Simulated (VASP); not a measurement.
# Mo3W (P4/mmm) in VASP: notebook

The runs below take Mo3W through relaxation of cell and atoms, with PBE.

Everything below comes from runs of VASP 6.6.1. Logs are shortened: lines on timing, memory, paths and dates and some standing lists are left out, and cuts for length are marked.

### 1 The cell of the first run

It takes space group P4/mmm (No. 123, tetragonal). The conventional cell has a = 2.607 Å, b = 2.607 Å, c = 10.543 Å, α = 90.00°, β = 90.00°, γ = 90.00°. Within 3.1 Å of Mo (site symmetry 4mm) lie 1 W at 2.25 Å and 5 Mo at 2.61 to 3.02 Å. Within 3.4 Å of Mo (site symmetry 4/mmm) lie 6 Mo at 2.61 to 3.02 Å. Within 3.0 Å of W (site symmetry 4/mmm) lie 2 Mo at 2.25 Å and 4 W at 2.61 Å.

The cell was built from a structure type or drawn by symmetry, and may not be a known phase.

### 2 Relaxation of cell and atoms, PBE

The input, INCAR:

```
ALGO = Normal
EDIFF = 1E-7
EDIFFG = -0.08
ENCUT = 500
GGA = PE
GGA_COMPAT = False
IBRION = 2
ISIF = 3
ISMEAR = 0
LASPH = True
LCHARG = False
LREAL = False
LWAVE = False
NELM = 120
NELMIN = 4
NSW = 36
PREC = Accurate
SIGMA = 0.2
```

The input, KPOINTS:

```
k-points
0
Gamma
  7 7 2
```

The input, POSCAR:

```
Mo3W
1.0
    2.6068540900      0.0000000000      0.0000000000
    0.0000000000      2.6068540900      0.0000000000
    0.0000000000      0.0000000000     10.5426188500
Mo W
3 1
Direct
    0.0000000000      0.0000000000      0.2136340000
    0.0000000000      0.0000000000      0.5000000000
    0.0000000000      0.0000000000      0.7863660000
    0.0000000000      0.0000000000      0.0000000000
```

Potentials or basis: VASP PAW PBE potentials, release 64 (Mo_sv, W_sv).

Started as:

```console
> cat potpaw_PBE.64/Mo_sv/POTCAR potpaw_PBE.64/W_sv/POTCAR > POTCAR
> mpirun -np 1 vasp_std > vasp.out
```

OUTCAR:

```text
EDIFF = 1E-7
   EDIFFG = -0.08
   ENCUT = 500
   GGA = PE
   IBRION = 2
   ISIF = 3
   ISMEAR = 0
   LASPH = True
   LREAL = False
   NELM = 120
   NELMIN = 4
   NSW = 36
   PREC = Accurate

 ion  position               nearest neighbor table
   1  0.000  0.000  0.214-   4 2.25   2 3.02   4 3.45   4 3.45   4 3.45   4 3.45
   2  0.000  0.000  0.500-   1 3.02   3 3.02
   3  0.000  0.000  0.786-   4 2.25   2 3.02   4 3.45   4 3.45   4 3.45   4 3.45
   4  0.000  0.000  0.000-   1 2.25   3 2.25   1 3.45   3 3.45   1 3.45   3 3.45   1 3.45   3 3.45
                             1 3.45   3 3.45

  LATTYP: Found a simple tetragonal cell.
 ALAT       =     2.6068540900
 C/A-ratio  =     4.0441921512

  Lattice vectors:

 A1 = (   2.6068540900,   0.0000000000,   0.0000000000)
 A2 = (   0.0000000000,   2.6068540900,   0.0000000000)
 A3 = (   0.0000000000,   0.0000000000,  10.5426188500)

Analysis of symmetry for initial positions (statically):
=====================================================================
 Subroutine PRICEL returns:
 Original cell was already a primitive cell.

 Routine SETGRP: Setting up the symmetry group for a
 simple tetragonal supercell.

 Subroutine GETGRP returns: Found 16 space group operations
 (whereof 16 operations were pure point group operations)
 out of a pool of 16 trial point group operations.

The static configuration has the point symmetry D_4h.

Analysis of symmetry for dynamics (positions and initial velocities):
=====================================================================
 Subroutine PRICEL returns:
 Original cell was already a primitive cell.

 Routine SETGRP: Setting up the symmetry group for a
 simple tetragonal supercell.

 Subroutine GETGRP returns: Found 16 space group operations
 (whereof 16 operations were pure point group operations)
 out of a pool of 16 trial point group operations.

The dynamic configuration has the point symmetry D_4h.

 Subroutine INISYM returns: Found 16 space group operations
 (whereof 16 operations are pure point group operations),
 and found     1 'primitive' translations

----------------------------------------------------------------------------------------

                                     Primitive cell

  volume of cell :      71.6444

  direct lattice vectors                    reciprocal lattice vectors
     2.606854090  0.000000000  0.000000000     0.383604132  0.000000000  0.000000000
     0.000000000  2.606854090  0.000000000     0.000000000  0.383604132  0.000000000
     0.000000000  0.000000000 10.542618850     0.000000000  0.000000000  0.094853092

  length of vectors
     2.606854090  2.606854090 10.542618850     0.383604132  0.383604132  0.094853092

  position of ions in fractional coordinates (direct lattice)
     0.000000000  0.000000000  0.213634000
     0.000000000  0.000000000  0.500000000
     0.000000000  0.000000000  0.786366000
     0.000000000  0.000000000  0.000000000

  ion indices of the primitive-cell ions
   primitive index   ion index
                 1           1
                 2           2
                 3           3
                 4           4

----------------------------------------------------------------------------------------

 KPOINTS: k-points

Automatic generation of k-mesh.
 Grid dimensions read from file:
 generate k-points for:    7    7    2

 Generating k-lattice:

  Cartesian coordinates                     Fractional coordinates (reciprocal lattice)
     0.054800590  0.000000000  0.000000000     0.142857143  0.000000000  0.000000000
     0.000000000  0.054800590  0.000000000     0.000000000  0.142857143  0.000000000
     0.000000000  0.000000000  0.047426546     0.000000000  0.000000000  0.500000000

  Length of vectors
     0.054800590  0.054800590  0.047426546

  Shift w.r.t. Gamma in fractional coordinates (k-lattice)
     0.000000000  0.000000000  0.000000000

 Subroutine IBZKPT returns following result:
 ===========================================

 Found     20 irreducible k-points:

 Following reciprocal coordinates:
            Coordinates               Weight
  0.000000  0.000000  0.000000      1.000000
  0.142857  0.000000  0.000000      4.000000
  0.285714  0.000000  0.000000      4.000000
  0.428571  0.000000  0.000000      4.000000
  0.142857  0.142857  0.000000      4.000000
  0.285714  0.142857  0.000000      8.000000
[... 12 lines left out ...]
  0.428571  0.285714  0.500000      8.000000
  0.428571  0.428571  0.500000      4.000000
   k-points           NKPTS =     20   k-points in BZ     NKDIM =     20   number of bands    NBANDS=     33
   number of dos      NEDOS =    301   number of ions     NIONS =      4
   total plane-waves  NPLWV =  32000
   dimension x,y,z NGX =    20 NGY =   20 NGZ =   80
   dimension x,y,z NGXF=    40 NGYF=   40 NGZF=  160
   ions per type =               3   1
   NGX,Y,Z   is equivalent  to a cutoff of  12.75, 12.75, 12.62 a.u.
   NGXF,Y,Z  is equivalent  to a cutoff of  25.51, 25.51, 25.23 a.u.
 SYSTEM =  unknown system
   PREC   = accura    normal or accurate (medium, high low for compatibility)
   ISTART =      0    job   : 0-new  1-cont  2-samecut
   ICHARG =      2    charge: 1-file 2-atom 10-const
   ISPIN  =      1    spin polarized calculation?
   LNONCOLLINEAR =      F non collinear calculations
   LSORBIT =      F    spin-orbit coupling
   LASPH  =      T    aspherical Exc in radial PAW
   ENCUT  =  500.0 eV  36.75 Ry    6.06 a.u.   4.75  4.75 19.22*2*pi/ulx,y,z
   NELM   =    120;   NELMIN=  4; NELMDL= -5     # of ELM steps
   EDIFF  = 0.1E-06   stopping-criterion for ELM
   LREAL  =      F    real-space projection
   EDIFFG = -.8E-01   stopping-criterion for IOM
   NSW    =     36    number of steps for IOM
   IBRION =      2    ionic relax: 0-MD 1-quasi-New 2-CG
   NFREE  =      1    steps in history (QN), initial steepest desc. (CG)
   ISIF   =      3    stress and relaxation
   ISYM   =      2    0-nonsym 1-usesym 2-fastsym
   POTIM  = 0.5000    time-step for ionic-motion
   TEBEG  =    0.0;   TEEND  =   0.0 temperature during run
   PSTRESS=    0.0 pullay stress
   NELECT =      56.0000    total number of electrons
   NUPDOWN=      -1.0000    fix difference up-down
   EMIN   =  10.00;   EMAX   =-10.00  energy-range for DOS
   EFERMI =   0.00;   METHOD = LEGACY
   ISMEAR =     0;   SIGMA  =   0.20  broadening in eV -4-tet -1-fermi 0-gaus
   EFERMI_NEDOS =   21; number of points for ismear=-14 and -15
   IALGO  =     38    algorithm
   IMIX   =      4    mixing-type and parameters
     AMIX     =   0.40;   BMIX     =  1.00
     AMIX_MAG =   1.60;   BMIX_MAG =  1.00
  volume/ion in A,a.u.               =      17.91       120.87
  Fermi-wavevector in a.u.,A,eV,Ry     =   1.508031  2.849765 30.941780  2.274157
  Thomas-Fermi vector in A             =   2.618539
   LORBIT       =      0    0 simple, 1 ext, 2 COOP (PROOUT), +10 PAW based schemes
   GGA     = PE    functional components
   LHFCALC =     F    Hartree Fock is set to
   AEXX    =    0.0000 exact exchange contribution
   IVDW    =     0    specifies the selected vdW correction
   LEPSILON=     F    determine dielectric tensor
   LRPA    =     F    only Hartree local field effects (RPA)
 conjugate gradient relaxation of ions
 non-spin polarized calculation
 Gauss-broadening in eV      SIGMA  =   0.20
  energy-cutoff  :      500.00
  volume of cell :       71.64
 maximum number of plane-waves:      1838
 NGX is ok and might be reduce to    20
   NGX =  9   NGY =  9   NGZ = 39

--------------------------------------- Ionic step        1  -------------------------------------------

 number of electron      55.9999999 magnetization

 Free energy of the ion-electron system (eV)
  ---------------------------------------------------
  ext. energy  EPLUGINS =         0.00000000
  ---------------------------------------------------
  free energy    TOTEN  =       -39.01847826 eV

  energy without entropy =      -38.93168200  energy(sigma->0) =      -38.97508013

------------------------ aborting loop because EDIFF is reached ----------------------------------------

  FORCE on cell =-STRESS in cart. coord.  units (eV):
  Direction    XX          YY          ZZ          XY          YZ          ZX
  --------------------------------------------------------------------------------------
  -------------------------------------------------------------------------------------
  Total        2.8047842      2.8047842     13.5108995      0.0000000     -0.0000000      0.0000000
  in kB       62.7231822     62.7231822    302.1432486      0.0000000     -0.0000000      0.0000000
  external PRESSURE =     142.5298710 kB  Pullay stress =       0.0000000 kB
[... 95 lines left out ...]
  FREE ENERGIE OF THE ION-ELECTRON SYSTEM (eV)
  ---------------------------------------------------
  free  energy   TOTEN  =       -39.9230034761 eV

  energy  without entropy=      -39.8204550868  energy(sigma->0) =      -39.87172928

 E-fermi :   9.1726     XC(G=0): -12.1298

 val. band max:        9.1680315258   @ k =   0.4286   0.1429   0.0000
 cond. band min:       9.1886621833   @ k =   0.2857   0.1429   0.5000
 fundamental gap:      0.0206306575
 Fermi energy:         9.1726069725

 k-point     1 :       0.0000    0.0000    0.0000
  band No.  band energies     occupation
      1     -64.7378      2.00000
      2     -51.8339      2.00000
      3     -51.8333      2.00000
      4     -51.7662      2.00000
      5     -29.2253      2.00000
      6     -28.3873      2.00000
[... 709 lines left out ...]
     32      13.2732      0.00000
     33      14.0591      0.00000

[... ionic steps 4 to 9 ...]

--------------------------------------- Ionic step       10  -------------------------------------------

 number of electron      55.9999997 magnetization

------------------------ aborting loop because EDIFF is reached ----------------------------------------

  FORCE on cell =-STRESS in cart. coord.  units (eV):
  Direction    XX          YY          ZZ          XY          YZ          ZX
  --------------------------------------------------------------------------------------
  -------------------------------------------------------------------------------------
  Total        0.0149132      0.0149132     -0.4338423      0.0000000      0.0000000      0.0000000
  in kB        0.3351269      0.3351269     -9.7492326      0.0000000      0.0000000      0.0000000
  external PRESSURE =      -3.0263262 kB  Pullay stress =       0.0000000 kB
[... 61 lines left out ...]
  energy  without entropy=      -40.5354987559  energy(sigma->0) =      -40.58919766

--------------------------------------- Ionic step       12  -------------------------------------------

 number of electron      55.9999996 magnetization

 Free energy of the ion-electron system (eV)
  ---------------------------------------------------
  ext. energy  EPLUGINS =         0.00000000
  ---------------------------------------------------
  free energy    TOTEN  =       -40.64373471 eV

  energy without entropy =      -40.53546763  energy(sigma->0) =      -40.58960117

 E-fermi :  10.2670     XC(G=0): -12.6146

 val. band max:       10.2668274527   @ k =   0.4286   0.4286   0.5000
 cond. band min:      10.3285426036   @ k =   0.2857   0.1429   0.5000
 fundamental gap:      0.0617151509
 Fermi energy:        10.2669973331

 k-point     1 :       0.0000    0.0000    0.0000
  band No.  band energies     occupation
      1     -63.6801      2.00000
      2     -50.7640      2.00000
      3     -50.7197      2.00000
      4     -50.6433      2.00000
      5     -28.0165      2.00000
      6     -27.2148      2.00000
[... 740 lines left out ...]
  FREE ENERGIE OF THE ION-ELECTRON SYSTEM (eV)
  ---------------------------------------------------
  free  energy   TOTEN  =       -40.6437347102 eV

  energy  without entropy=      -40.5354676349  energy(sigma->0) =      -40.58960117

 reached required accuracy - stopping structural energy minimisation
```

It took 4.1 min on 1 thread of AMD EPYC 9R45 (Zen 5), shared host; peak memory 0.18 GiB.

What came out:

```yaml
Free_energy: -40.6437 eV
Relaxed_volume: 17.78 Å³/atom
Relaxed_cell: a = 2.594 Å, b = 2.594 Å, c = 10.570 Å, α = 90.00°, β = 90.00°, γ = 90.00°
Space_group_after_relaxing_to_0.1_Å: P4/mmm (No. 123)
Energy_gained_by_relaxing: 406.3 meV/atom
Ionic_steps: 12
Pressure_after_relaxing: 0.2 GPa
Largest_force_after_relaxing: 0.080 eV/Å
Band_gap_on_the_k_mesh: zero (bands 28 and 29 overlap by 1.29 eV)
```

Forces on the atoms (eV/Å):
```
Mo   0.000  0.000  0.080
Mo   0.000  0.000  0.000
Mo   0.000  0.000 -0.080
W    0.000  0.000  0.000
```

Stress tensor (GPa, compression positive):
```
 0.38  0.00  0.00
 0.00  0.38  0.00
 0.00  0.00 -0.28
```

The path:
```tsv
step	energy change (eV)	largest force (eV/Å)	pressure (GPa)	volume (Å³)
1	0.0000	5.0912	14.25	71.64
2	0.2613	0.0407	-24.01	89.05
3	-0.9045	1.1661	-9.77	78.54
4	-0.9302	1.4576	-7.67	77.60
5	-0.9331	1.6587	-6.35	77.07
6	-1.2767	1.3997	3.12	71.66
7	-1.3042	1.3772	8.28	69.52
8	-1.4765	0.9182	6.59	69.46
9	-1.5965	0.0430	5.27	69.34
10	-1.6241	0.0920	-0.30	71.30
11	-1.6244	0.0884	0.19	71.11
12	-1.6253	0.0796	0.16	71.12
```

Final structure:
```
Mo W
1.0
     2.59385    0.00000    0.00000
     0.00000    2.59385    0.00000
     0.00000    0.00000   10.56997
Mo W
3 1
Direct
  0.00000 0.00000 0.24992
  0.00000 0.00000 0.50000
  0.00000 0.00000 0.75008
  0.00000 0.00000 0.00000
```

Caveat: spin-orbit coupling is left out, which moves the levels of the heavy elements; the relaxation stopped at a loose force limit of 0.08 eV/Å, so its end isn't a converged minimum.

### 3 Relaxation of cell and atoms, PBE

This run uses another cell than the first one, of 19.93 Å³/atom.

The input, INCAR:

```
SYSTEM = Mo3W
PREC = Accurate
ENCUT = 500
EDIFF = 1E-7
ISMEAR = 0
SIGMA = 0.2
LREAL = .FALSE.
LASPH = .TRUE.
NELM = 120
ALGO = Normal
ISIF = 3
LWAVE = .FALSE.
LCHARG = .FALSE.
GGA = PE
IBRION = 2
NSW = 36
EDIFFG = -0.08
GGA_COMPAT = .FALSE.
NELMIN = 4
```

The input, KPOINTS:

```
Automatic mesh
0
G
  4 4 5
  0 0 0
```

The input, POSCAR:

```
Mo3W
1.0
    4.5181351000      0.0000000000      0.0000000000
    0.0000000000      4.5181351000      0.0000000000
    0.0000000000      0.0000000000      3.9052857200
Mo W
3 1
Direct
    0.5000000000      0.5000000000      0.0000000000
    0.0000000000      0.5000000000      0.5000000000
    0.5000000000      0.0000000000      0.5000000000
    0.0000000000      0.0000000000      0.0000000000
```

Potentials or basis: VASP PAW PBE potentials, release 64 (Mo_sv, W_sv).

Started as:

```console
> cat potpaw_PBE.64/Mo_sv/POTCAR potpaw_PBE.64/W_sv/POTCAR > POTCAR
> mpirun -np 1 vasp_std > vasp.out
```

Wall time 3.5 min (1 thread of AMD EPYC 9R45 (Zen 5), shared host); peak memory 0.19 GiB.

Results (log left out):

- Free energy: -45.7528 eV
- Relaxed volume: 15.94 Å³/atom
- Relaxed cell: a = 4.484 Å, b = 4.484 Å, c = 3.172 Å, α = 90.00°, β = 90.00°, γ = 90.00°
- Space group after relaxing (to 0.1 Å): P4/mmm (No. 123)
- Pressure after relaxing: -0.1 GPa
- Band gap on the k mesh: zero (bands 28 and 29 overlap by 1.94 eV)

Stress tensor (GPa, compression positive):
```
-0.43  0.00  0.00
 0.00 -0.43  0.00
 0.00  0.00  0.70
```

Final structure:
```xyz
4
Lattice="4.4839 0.0000 0.0000 0.0000 4.4839 0.0000 0.0000 0.0000 3.1717" Properties=species:S:1:pos:R:3 pbc="T T T"
Mo    2.2420    2.2420    0.0000
Mo    0.0000    2.2420    1.5859
Mo    2.2420    0.0000    1.5859
W     0.0000    0.0000    0.0000
```

Levels at points of the mesh, in eV from the Fermi level:
```csv
k point,band 25,band 26,band 27,band 28,band 29,band 30,band 31,band 32
"(0.00, 0.00, 0.00)",-1.29,-1.29,1.35,1.35,1.60,1.71,1.75,2.00
"(0.50, 0.00, 0.00)",-1.64,-1.58,-0.80,-0.65,0.24,0.36,1.00,1.10
"(0.50, 0.50, 0.00)",-0.69,-0.64,-0.64,-0.64,-0.60,-0.52,-0.52,-0.35
```

Caveat: the volume moved by over 15 % at a fixed basis, so the end points are rough; spin-orbit coupling is left out, which moves the levels of the heavy elements.
